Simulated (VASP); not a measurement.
**Mg5CoO6: single point with PBEsol**

Crystal: Mg5CoO6.

```
CELL_PARAMETERS angstrom
0.00000 6.32040 6.32040
4.21360 0.00000 4.21360
4.21360 4.21360 0.00000
ATOMIC_POSITIONS crystal
Co 0.99667 0.00167 0.00167
Co 0.33666 0.49833 0.49833
Mg 0.00052 0.99938 0.49938
Mg 0.00052 0.49938 0.99938
Mg 0.00097 0.49985 0.49985
Mg 0.33236 0.00015 0.00015
Mg 0.33281 0.00062 0.50062
Mg 0.33281 0.50062 0.00062
Mg 0.67005 0.99871 0.99871
Mg 0.66667 0.99965 0.50035
Mg 0.66667 0.50035 0.99965
Mg 0.66328 0.50129 0.50129
O 0.16667 0.25000 0.25000
O 0.16667 0.25000 0.75000
O 0.16667 0.75000 0.25000
O 0.16667 0.75000 0.75000
O 0.50220 0.24781 0.24781
O 0.50230 0.24650 0.75359
O 0.50230 0.75359 0.24650
O 0.49905 0.75058 0.75058
O 0.83113 0.25219 0.25219
O 0.83103 0.25350 0.74641
O 0.83103 0.74641 0.25350
O 0.83428 0.74942 0.74942
```

```
Program                : VASP 6.6.1
Task                   : single point
Functional             : PBEsol
Potentials or basis    : VASP PAW PBE potentials, release 64 (Co, Mg, O)
Cutoff                 : 600 eV
k mesh                 : 4 × 4 × 4
Occupations            : gaussian, width 0.05 eV
Spin                   : no spin polarisation
Dipole correction      : no
Further INCAR settings : ALGO = Normal; EDIFF = 1e-06; NBANDS = 73
```

```yaml
Pressure: -4.9 GPa
Largest_force: 0.473 eV/Å
Band_gap_on_the_k_mesh: zero (bands 55 and 56 overlap by 0.06 eV)
```

Forces in eV/Å, atoms in the order of the input:
```
Co  -0.056  0.041  0.041
Co   0.056 -0.041 -0.041
Mg  -0.074  0.090  0.031
Mg  -0.074  0.031  0.090
Mg  -0.017  0.045  0.045
Mg   0.017 -0.045 -0.045
Mg   0.074 -0.031 -0.090
Mg   0.074 -0.090 -0.031
Mg  -0.040  0.111  0.111
Mg   0.000 -0.089  0.089
Mg   0.000  0.089 -0.089
Mg   0.040 -0.111 -0.111
O    0.000  0.000  0.000
O    0.000  0.000  0.000
O    0.000  0.000  0.000
O    0.000  0.000  0.000
O    0.412 -0.032 -0.032
O    0.009 -0.473 -0.003
O    0.009 -0.003 -0.473
O   -0.018  0.012  0.012
O   -0.412  0.032  0.032
O   -0.009  0.473  0.003
O   -0.009  0.003  0.473
O    0.018 -0.012 -0.012
```

Stress tensor (GPa, compression positive):
```
-4.96 -0.01 -0.01
-0.01 -4.85 -0.05
-0.01 -0.05 -4.85
```

Levels at points of the mesh, in eV from the Fermi level:
| k point | band 51 | band 52 | band 53 | band 54 | band 55 | band 56 | band 57 | band 58 | band 59 | band 60 |
| --- | --- | --- | --- | --- | --- | --- | --- | --- | --- | --- |
| (0.00, 0.00, 0.00) | -0.87 | -0.47 | -0.44 | -0.40 | -0.03 | -0.02 | 1.11 | 1.15 | 1.97 | 4.97 |
| (0.50, 0.00, 0.00) | -0.88 | -0.46 | -0.41 | -0.40 | 0.03 | 0.03 | 1.04 | 1.10 | 3.37 | 3.46 |
| (0.00, 0.50, 0.00) | -0.58 | -0.55 | -0.53 | -0.44 | 0.02 | 0.15 | 0.44 | 1.10 | 4.38 | 4.38 |
| (0.50, 0.00, 0.50) | -0.56 | -0.54 | -0.54 | -0.47 | -0.02 | 0.07 | 0.39 | 1.13 | 4.76 | 4.80 |
| (0.00, 0.50, 0.50) | -0.57 | -0.55 | -0.52 | -0.44 | -0.03 | 0.12 | 0.36 | 1.16 | 4.91 | 4.92 |
| (0.50, 0.50, 0.50) | -0.56 | -0.56 | -0.51 | -0.47 | 0.03 | 0.10 | 0.46 | 1.07 | 4.36 | 4.39 |

Wall time 32 min on 1 thread of Oxide Virtual Turin-like Processor (shared host), peak memory 0.63 GiB.

Caveat: the cell stands under tension; the PAW data sets were made with another functional, which shifts forces and pressure a little; the run has no spin polarisation; semilocal functionals often make such compounds metallic where correlation or magnetic order opens a gap, which also shifts bond lengths. With open d or f shells a metallic result of PBEsol can be an artefact of self-interaction; +U or a hybrid may open a gap.
